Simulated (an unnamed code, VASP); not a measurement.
## MnPb3O8 in VASP and in the unnamed code

```xyz
12
Lattice="4.9568 0.0000 0.0000 0.0000 4.9568 0.0000 0.0000 0.0000 6.7732" Properties=species:S:1:pos:R:3 pbc="T T T"
Pb    0.0000    0.0000    0.0000
Pb    2.4784    2.4784    1.6933
Pb    2.4784    2.4784    5.0799
Mn    0.0000    0.0000    3.3866
O     1.5317    1.5317    0.0000
O     1.5317    1.5317    3.3866
O     0.9467    4.0101    1.6933
O     0.9467    4.0101    5.0799
O     3.4251    3.4251    0.0000
O     3.4251    3.4251    3.3866
O     4.0101    0.9467    1.6933
O     4.0101    0.9467    5.0799
```

Alike in both runs: task single point; functional r2SCAN; k mesh 3 × 3 × 2; occupations gaussian, width 0.05 eV; no spin polarisation.

|  | VASP | unnamed code |
| --- | --- | --- |
| version | VASP 6.6.1 | unnamed code |
| potentials or method | VASP PAW PBE potentials, release 64 (Pb_d, Mn_sv, O) | PAW, plane waves, scalar-relativistic |
| plane-wave cutoff (eV) | 580 | 500 |
| valence electrons in the cell | 105 | 105 |

The unnamed code gave:

- rms of the force components (eV/Å): 1.080

Which values does VASP return?

rms of the force components (eV/Å): 1.107.

VASP's potentials were made for PBE, not for r2SCAN. The functional is the same, so the differences come from potentials, cutoffs and numerics.

The k mesh is coarse, so the values compare programs but aren't converged. Neither program's run includes spin-orbit coupling.

How long it took:

- unnamed code: 12 s of wall time on 4 threads of an AMD EPYC 7R43 (Zen 3), started by `dft run input.yaml --threads 4 --pin off --max-ram 9216MiB --backend cpu --events-out ev --progress --plain --runs-dir out`.

Each time is that of a single run on a host shared with other jobs, which can slow it. A time includes anything else that the run computed. The unnamed code was a development build.
